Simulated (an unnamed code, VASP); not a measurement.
## One calculation of MnO2, two programs

File INCAR:

```
SYSTEM = MnO2
PREC = Accurate ; ENCUT = 700
EDIFF = 1E-6 ; ISMEAR = 0
SIGMA = 0.1 ; LREAL = .FALSE.
LASPH = .TRUE. ; NELM = 200
ALGO = Normal ; ISIF = 2
LWAVE = .FALSE. ; LCHARG = .FALSE.
ISPIN = 2 ; MAGMOM = 4.5 -4.5 0 0 0 0
LORBIT = 11 ; LMAXMIX = 4
LDAU = .TRUE. ; LDAUTYPE = 2
LDAUL = 2 -1 ; LDAUU = 6.3 0
LDAUJ = 0 0 ; LDAUPRINT = 1
GGA = PE ; NBANDS = 40
GGA_COMPAT = .FALSE.
```

KPOINTS

```
Automatic mesh
0
G
  5 5 7
  0 0 0
```

POSCAR

```
MnO2
1.0
    4.3983000000      0.0000000000      0.0000000000
    0.0000000000      4.3983000000      0.0000000000
    0.0000000000      0.0000000000      2.8730000000
Mn O
2 4
Direct
    0.0000000000      0.0000000000      0.0000000000
    0.5000000000      0.5000000000      0.5000000000
    0.3051500000      0.3051500000      0.0000000000
    0.1948500000      0.8051500000      0.5000000000
    0.6948500000      0.6948500000      0.0000000000
    0.8051500000      0.1948500000      0.5000000000
```

Input for the unnamed code:

```yaml
crystal:
  lattice:
    - [4.3983, 0.0, 0.0]
    - [0.0, 4.3983, 0.0]
    - [0.0, 0.0, 2.873]
  atoms:
    - { symbol: Mn, position: [0.0, 0.0, 0.0], spin: 4.5 }
    - { symbol: Mn, position: [0.5, 0.5, 0.5], spin: -4.5 }
    - { symbol: O, position: [0.30515, 0.30515, 0.0] }
    - { symbol: O, position: [0.19485, 0.80515, 0.5] }
    - { symbol: O, position: [0.69485, 0.69485, 0.0] }
    - { symbol: O, position: [0.80515, 0.19485, 0.5] }
magnetization:
  spin_polarized: true
hamiltonian:
  xc: pbe
  pseudopotentials: { kind: paw }
  hubbard: { sites: [{ species: Mn, l: d, u_eff: 6.3 }] }
basis:
  ecutwfc: 420
kpoints:
  mp_grid: { grid: [5, 5, 7] }
scf:
  occupations: { method: gaussian, width: 0.1 }
  lower_state_search: "off"
output:
  forces: true
  stress: true
```

Alike in both runs: task single point; functional PBE; k mesh 5 × 5 × 7; occupations gaussian, width 0.1 eV; collinear spin; Hubbard terms Mn d U = 6.3 eV.

|  | VASP | unnamed code |
| --- | --- | --- |
| version | VASP 6.6.1 | unnamed code |
| potentials or method | VASP PAW PBE potentials, release 64 (Mn_sv, O) | PAW, plane waves, scalar-relativistic |
| plane-wave cutoff (eV) | 700 | 420 |
| valence electrons in the cell | 54 | 54 |

The unnamed code gave:

| Property | Result |
| --- | --- |
| pressure (GPa) | 13.5 |
| traceless stress, the component that is largest in VASP (GPa) | 5.37 |
| rms of the force components (eV/Å) | 0.051 |
| net moment per atom (μB) | 0.00 |
| size of the moment on the site where the two differ most (μB) | 2.76 |

**Question.** Which values does VASP return?

**Answer.** Pressure (GPa): 10.8; traceless stress, the component that is largest in VASP (GPa): 3.59; rms of the force components (eV/Å): 0.054; net moment per atom (μB): 0.00; size of the moment on the site where the two differ most (μB): 3.03.

Site moments also hang on the region over which each program counts them. The programs project onto different local orbitals, so the same U acts differently, and such runs can settle in different states. Atom by atom the forces differ by 0.003 eV/Å (rms over components).
